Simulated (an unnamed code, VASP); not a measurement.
Two plane-wave programs on GaAs

```
Ga As
1.0
     0.00000    2.83308    2.83308
     2.83308    0.00000    2.83308
     2.83308    2.83308    0.00000
Ga As
1 1
Direct
  0.00000 0.00000 0.00000
  0.25000 0.25000 0.25000
```

Alike in both runs: task single point; functional PBE0; k mesh 6 × 6 × 6; no spin polarisation.

```csv
,VASP,unnamed code
version,VASP 6.6.1,unnamed code
potentials or method,"VASP PAW PBE potentials, release 64 (Ga_d, As)","plane waves, PAW"
plane-wave cutoff (eV),520,420
occupations,"gaussian, width 0.01 eV",fixed
valence electrons in the cell,18,28
```

```tsv
	VASP	unnamed code	unnamed code less VASP
gap on the k mesh at the Fermi level (eV)	1.98	1.95	-0.032
pressure (GPa)	0.3	0.4	+0.15
```

VASP's potentials hold 18 valence electrons a cell and the unnamed code's 28, so a difference there can come from the potentials and not from the codes. The unnamed code's warnings: stress exchange threshold loose, stress scf threshold loose.

Cost of the runs:

- unnamed code: 38 s of wall time on 2 threads (processor not recorded), started by `dft run input.yaml --threads 2 --pin off --max-ram 2211MiB --backend cpu --events-out ev --progress --plain --runs-dir out`.

Each time is that of a single run on a host shared with other jobs, which can slow it. A time includes anything else that the run computed. The unnamed code was a development build.
